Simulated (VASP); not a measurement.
Input of a VASP 6.6.1 run:

The input INCAR:

```
ALGO = Normal
EDIFF = 1E-8
ENCUT = 400
GGA = PE
GGA_COMPAT = False
ISIF = 2
ISMEAR = -1
LASPH = True
LCHARG = False
LEFG = True
LREAL = False
LWAVE = False
NBANDS = 12
NELM = 120
PREC = Accurate
SIGMA = 0.03
```

The input KPOINTS:

```
k-points
0
Gamma
  13 13 13
```

The input POSCAR:

```
Ta
1.0
    2.7778048084      0.0000000000      0.0000000000
    0.0000000000      2.7778048084      0.0000000000
    0.0000000000      0.0000000000      2.7778048084
Ta
1
Direct
    0.0000000000      0.0000000000      0.0000000000
```

Potentials or basis: VASP PAW PBE potentials, release 64 (Ta_pv).

Launch:

```bash
$ cat potpaw_PBE.64/Ta_pv/POTCAR > POTCAR
$ mpirun -np 1 vasp_std > vasp.out
```

Question: Estimate the pressure.

Answer: -5.2 GPa.

Question: Estimate the band gap on the k mesh.

Answer: Zero (an odd number of electrons rules out a gap without spin polarisation).

Caveat: the cell stands under tension; spin-orbit coupling is left out, which moves the levels of the heavy elements.

The VASP run behind this needed 12 s on one MPI rank of Intel Xeon 8481C. The host was shared with other jobs, which can slow a run.
